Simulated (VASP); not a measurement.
Set up this calculation in VASP 6.6.1, as the native input.

* Task: single point
* Functional: PBE
* Dispersion: D3(BJ)
* Potentials or basis: VASP PAW PBE potentials, release 64 (Pb_d)
* Cutoff: 500 eV
* k mesh: 14 × 14 × 14
* Occupations: gaussian, width 0.1 eV
* Spin: no spin polarisation
* Dipole correction: no
* Further INCAR settings: ALGO = Normal; EDIFF = 1e-06; NBANDS = 13

The structure of Pb lies in POSCAR:

```
Pb
1.0
    0.0000000000      2.4795024794      2.4795024794
    2.4795024794      0.0000000000      2.4795024794
    2.4795024794      2.4795024794      0.0000000000
Pb
1
Direct
    0.0000000000      0.0000000000      0.0000000000
```

These files were run (other wordings do the same):

INCAR

```
SYSTEM = Pb
PREC     = Accurate       ! precision mode
ENCUT    = 500            ! plane-wave cutoff, eV
EDIFF    = 1E-6           ! SCF threshold, eV
ISMEAR   = 0              ! smearing method
SIGMA    = 0.1            ! smearing width, eV
LREAL    = .FALSE.        ! projectors in reciprocal space
LASPH    = .TRUE.         ! aspherical terms in the spheres
NELM     = 120            ! most SCF steps
ALGO     = Normal         ! electronic algorithm
ISIF     = 2              ! what is computed and relaxed
LWAVE    = .FALSE.        ! write WAVECAR
LCHARG   = .FALSE.        ! write CHGCAR
GGA      = PE             ! functional
IVDW     = 12             ! dispersion correction
NBANDS   = 13             ! bands
GGA_COMPAT= .FALSE.
```

KPOINTS

```
regular mesh
0
G
  14 14 14
  0 0 0
```

Potentials or basis: VASP PAW PBE potentials, release 64 (Pb_d).

The run is started by

```bash
$ cat potpaw_PBE.64/Pb_d/POTCAR > POTCAR
$ mpirun -np 1 vasp_std > vasp.out
```

It gave:

The pressure is -0.1 GPa. The band gap on the k mesh is zero (bands 7 and 8 overlap by 8.92 eV). The dispersion energy per atom is -0.407 eV.

Caveat: spin-orbit coupling is left out, which moves the levels of the heavy elements.

Run time: 28 s on 1 thread of Intel Xeon 8481C (shared host), peak memory 0.19 GiB.
